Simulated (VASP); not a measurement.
Crystal: AlGaN2.

```
Al N Ga
1.0
     2.92257    0.00000    0.00000
     0.00000    2.92257    0.00000
     0.00000    0.00000    4.13723
Al N Ga
1 2 1
Direct
  0.00000 0.00000 0.00000
  0.00000 0.00000 0.50000
  0.50000 0.50000 0.00000
  0.50000 0.50000 0.50000
```

Base run:

- Program: VASP 6.6.1
- Functional: PBE
- Potentials or basis: VASP PAW PBE potentials, release 64 (Al, N, Ga_d)
- Cutoff: 600 eV
- k mesh: 8 × 8 × 6
- Occupations: gaussian, width 0.01 eV
- Spin: no spin polarisation

Its results: band gap on the k mesh 1.17 eV (least direct gap 2.31 eV); pressure 7.5 GPa.

Task: The run is repeated on the same cell with these changes: functional from PBE to PBEsol; k mesh from 8 × 8 × 6 to 2 × 2 × 2. What comes out?

Result: Band gap on the k mesh 0.78 eV (least direct gap 1.99 eV); pressure 2.1 GPa.

Several settings changed at once.

Caveats: some runs use coarse meshes; the cell stands under pressure (at least some runs); semilocal functionals underestimate gaps, and a narrow one can read as zero (at least some runs); the PAW data sets were made with another functional, which shifts forces and pressure a little (at least some runs).

A k mesh can miss the band edges.

Wall time of the runs with 4 atoms in the input: PBEsol single point, 14 s; PBE single point, 60 s. They ran on one MPI rank of Intel Xeon 8259CL. Launch command: `mpirun -np 1 vasp_std > vasp.out`. The times give a sense of scale, and aren't a controlled comparison. The hosts were shared, so the times are rough.
